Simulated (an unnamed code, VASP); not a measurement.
SiNi3 in VASP and in the unnamed code

INCAR

```
SYSTEM = SiNi3
ALGO = Normal
EDIFF = 1E-7
EDIFFG = -0.002
ENCUT = 600
GGA = PE
GGA_COMPAT = .False.
IBRION = 2
ISIF = 3
ISMEAR = 0
IVDW = 12
LASPH = .True.
LCHARG = .False.
LREAL = .False.
LWAVE = .False.
NELM = 120
NELMIN = 4
NSW = 100
PREC = Accurate
SIGMA = 0.1
```

File KPOINTS:

```
k-points
0
Gamma
  12 12 12
  0 0 0
```

POSCAR

```
SiNi3
1.0
    3.4600000000      0.0000000000      0.0000000000
    0.0000000000      3.4600000000      0.0000000000
    0.0000000000      0.0000000000      3.4600000000
Ni Si
3 1
Direct
    0.0000000000      0.5000000000      0.5000000000
    0.5000000000      0.0000000000      0.5000000000
    0.5000000000      0.5000000000      0.0000000000
    0.0000000000      0.0000000000      0.0000000000
```

Input for the unnamed code:

```yaml
crystal:
  lattice:
    - [3.46, 0.0, 0.0]
    - [0.0, 3.46, 0.0]
    - [0.0, 0.0, 3.46]
  atoms:
    - { symbol: Ni, position: [0.0, 0.5, 0.5] }
    - { symbol: Ni, position: [0.5, 0.0, 0.5] }
    - { symbol: Ni, position: [0.5, 0.5, 0.0] }
    - { symbol: Si, position: [0.0, 0.0, 0.0] }
basis:
  ecutwfc: 420
kpoints:
  mp_grid: { grid: [12, 12, 12] }
hamiltonian:
  xc: pbe
  dispersion: d3bj
  pseudopotentials: { kind: paw, paw: { folder: soft_1 } }
scf:
  occupations: { method: gaussian, width: 0.1 }
output:
  forces: true
  stress: true
  eigenvalues: true
relax:
  adjacent_minimum: "off"
  f_tol: 0.002
  max_steps: 80
  cell: { stress_tol: 0.02 }
```

Alike in both runs: task relaxation of cell and atoms; functional PBE; dispersion D3(BJ); k mesh 12 × 12 × 12; occupations gaussian, width 0.1 eV; no spin polarisation.

```csv
,VASP,unnamed code
version,VASP 6.6.1,unnamed code
potentials or method,"VASP PAW PBE potentials, release 64 (Ni, Si)","scalar-relativistic, plane waves, PAW"
plane-wave cutoff (eV),600,420
valence electrons in the cell,34,58
```

```csv
,VASP,unnamed code,unnamed code less VASP
"gap on the k mesh at the Fermi level, each at its own relaxed structure (eV)",none,none,-
relaxed volume (Å³/atom),10.40,10.41,+0.008
relaxed length of the cell vector where the two differ most in proportion (Å),3.465,3.466,+0.0009
```

A gap of «none» marks a metal or a gap that the smearing closes. VASP's potentials hold 34 valence electrons a cell and the unnamed code's 58, so a difference there can come from the potentials and not from the codes.

Time and hardware:

- unnamed code: 5.4 s of wall time on 4 threads of an AMD EPYC 7R43 (Zen 3), started by `dft run input.yaml --threads 4 --pin off --max-ram 10240MiB --backend cpu --events-out ev --progress --plain --runs-dir out`.

Each run was timed once on a host shared with other jobs, which can slow it. The unnamed code's time covers its whole relaxation, of 4 steps. The unnamed code was a development build. These times show the scale of the cost.
